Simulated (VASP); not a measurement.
# AgPdO2: single point with LDA

Crystal: AgPdO2.

```xyz
4
Lattice="3.0045 0.0000 0.0000 0.0000 3.3472 0.0000 0.0000 0.0000 5.4231" Properties=species:S:1:pos:R:3 pbc="T T T"
Ag    1.5023    1.6736    2.7116
Pd    0.0000    0.0000    0.0000
O     1.5023    0.0000    1.3343
O     1.5023    0.0000    4.0888
```

| Property | Result |
| --- | --- |
| Program | VASP 6.6.1 |
| Task | single point |
| Functional | LDA |
| Potentials or basis | VASP PAW LDA potentials, release 64 (Ag, Pd, O) |
| Cutoff | 520 eV |
| k mesh | 3 × 3 × 2 |
| Occupations | fermi-dirac, width 0.1 eV |
| Spin | no spin polarisation |

| Item | Value |
| --- | --- |
| Pressure | -8.7 GPa |
| Largest force | 0.021 eV/Å |
| Band gap on the k mesh | zero (an odd number of electrons rules out a gap without spin polarisation) |

Forces in eV/Å, atoms in the order of the input:
```
Ag   0.000  0.000  0.000
Pd   0.000  0.000  0.000
O    0.000  0.000 -0.021
O    0.000  0.000  0.021
```

Stress tensor (GPa, compression positive):
```
-9.25  0.00  0.00
 0.00 -7.57  0.00
 0.00  0.00 -9.25
```

Levels at points of the mesh, in eV from the Fermi level:
```csv
k point,band 13,band 14,band 15,band 16,band 17,band 18,band 19,band 20
"(0.00, 0.00, 0.00)",-2.62,-2.12,-1.54,-1.11,1.05,1.51,2.39,5.30
"(0.00, 0.00, 0.50)",-1.99,-1.55,-1.46,-0.49,-0.13,2.01,2.99,4.20
```

Wall time 4.6 s on 1 thread of Intel(R) Xeon(R) 6975P-C (Granite Rapids) (shared host), peak memory 0.15 GiB.

Caveat: the k points lie up to 0.70 Å⁻¹ apart, too coarse for converged energies and pressures of a metal; an odd number of electrons without spin polarisation forces a metal; a magnetic or distorted state may lie lower.
